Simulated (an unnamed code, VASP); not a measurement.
**Ba2Os: VASP beside the unnamed code**

Contents of INCAR:

```
SYSTEM = Ba2Os
PREC     = Accurate       ! precision mode
ENCUT    = 560            ! plane-wave cutoff, eV
EDIFF    = 1E-7           ! SCF threshold, eV
ISMEAR   = -1             ! smearing method
SIGMA    = 0.1            ! smearing width, eV
LREAL    = .FALSE.        ! projectors in reciprocal space
LASPH    = .TRUE.         ! aspherical terms in the spheres
NELM     = 120            ! most SCF steps
ALGO     = Normal         ! electronic algorithm
ISIF     = 3              ! what is computed and relaxed
LWAVE    = .FALSE.        ! write WAVECAR
LCHARG   = .FALSE.        ! write CHGCAR
GGA      = PS             ! functional
IBRION   = 2              ! ionic algorithm
NSW      = 60             ! ionic steps
EDIFFG   = -0.01          ! ionic threshold
GGA_COMPAT= .FALSE.      
NELMIN   = 4
```

File KPOINTS:

```
Automatic mesh
0
G
  5 5 5
  0 0 0
```

POSCAR

```
Ba2Os
1.0
    0.0000000000      4.1576432700      0.0000000000
    4.1576432700      0.0000000000      0.0000000000
    2.0788221400      2.0788221400     -7.3965566500
Os Ba
1 2
Direct
    0.0000000000      0.0000000000      0.0000000000
    0.3700000000      0.3700000000      0.2600000000
    0.6300000000      0.6300000000      0.7400000000
```

Input for the unnamed code:

```yaml
crystal:
  lattice:
    - [0.0, 4.15764327, 0.0]
    - [4.15764327, 0.0, 0.0]
    - [2.07882214, 2.07882214, -7.39655665]
  atoms:
    - { symbol: Os, position: [0.0, 0.0, 0.0] }
    - { symbol: Ba, position: [0.37, 0.37, 0.26] }
    - { symbol: Ba, position: [0.63, 0.63, 0.74] }
  symmetry: { tolerance: 0.0003 }
kpoints:
  mp_grid: { grid: [5, 5, 5], shift: [0, 0, 0] }
magnetization:
  spin_polarized: false
scf:
  occupations: { method: fermi_dirac }
hamiltonian:
  pseudopotentials: { kind: paw }
  xc: pbesol
basis:
  ecutwfc: 420
output:
  forces: true
  stress: true
  eigenvalues: true
  write_density: true
  write_potential: true
  elf: true
  volumetric_format: npy
relax:
  max_steps: 40
  cell: {}
```

Alike in both runs: task relaxation of cell and atoms; functional PBEsol; k mesh 5 × 5 × 5; no spin polarisation.

|  | VASP | unnamed code |
| --- | --- | --- |
| version | VASP 6.6.1 | unnamed code |
| potentials or method | VASP PAW PBE potentials, release 64 (Os_sv_GW, Ba_sv) | PAW plane waves |
| plane-wave cutoff (eV) | 560 | 420 |
| occupations | fermi-dirac, width 0.1 eV | fermi-dirac |
| valence electrons in the cell | 36 | 36 |

|  | VASP | unnamed code | unnamed code less VASP |
| --- | --- | --- | --- |
| gap on the k mesh at the Fermi level, each at its own relaxed structure (eV) | none | none | - |
| relaxed volume (Å³/atom) | 33.51 | 32.84 | -0.673 |
| relaxed length of the cell vector where the two differ most in proportion (Å) | 3.703 | 3.648 | -0.0555 |

VASP's potentials were made for PBE, not for PBEsol. A gap of «none» marks a metal or a gap that the smearing closes. The unnamed code's warnings: structure snapped to symmetry.

Spin-orbit coupling is off throughout. Noted on VASP's run: the volume moved by over 15 %.

Run times:

|  | VASP | unnamed code |
| --- | --- | --- |
| wall time | not given | 34 s |
| run on | 1 core | 1 thread |
| processor | Intel Xeon Platinum 8259CL (Skylake/Cascade Lake) | Arm Neoverse V2 |
| launch command | `mpirun -np 1 vasp_std > vasp.out` | `dft run input.yaml --threads 1 --pin off --max-ram 2560MiB --backend cpu --events-out ev --progress --plain --runs-dir out` |

Each run was timed once on a shared host, so it is rough. The unnamed code's time covers its whole relaxation, of 10 steps. The unnamed code was a development build. These times show the scale of the cost.
